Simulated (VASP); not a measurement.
A run of VASP 6.6.1:

The input INCAR:

```
PREC = Accurate
ENCUT = 600
EDIFF = 1E-7
ISMEAR = 0
SIGMA = 0.1
LREAL = F
LASPH = T
NELM = 150
ALGO = Fast
ISIF = 3
LWAVE = F
LCHARG = F
ISPIN = 2
MAGMOM = 0.94 0 0
LORBIT = 11
LMAXMIX = 4
GGA = PE
IBRION = 2
NSW = 100
EDIFFG = -0.01
```

File KPOINTS:

```
regular mesh
0
Gamma
  12 12 16
```

File POSCAR:

```
CoTeH
1.0
    3.9069483778      0.0000000000      0.0000000000
   -1.9534741889      3.3835165465      0.0000000000
    0.0000000000      0.0000000000      3.0855461005
Co Te H
1 1 1
Direct
    0.6666666667      0.3333333333      0.0000000000
    0.0000000000      0.0000000000      0.5000000000
    0.3333333333      0.6666666667      0.5000000000
```

Potentials or basis: VASP PAW PBE potentials, release 64 (Co, Te, H).

The run is started by

```bash
$ cat potpaw_PBE.64/Co/POTCAR potpaw_PBE.64/Te/POTCAR potpaw_PBE.64/H/POTCAR > POTCAR
$ mpirun -np 1 vasp_std > vasp.out
```

Hardware: 1 thread of Oxide Virtual Turin-like Processor (shared host).

**Question.** How long does it take, and how much memory?

**Answer.** Run time: 15 min on 1 thread of Oxide Virtual Turin-like Processor (shared host), peak memory 0.33 GiB. Counts: scf iterations 66, k points 171, ion steps 7.
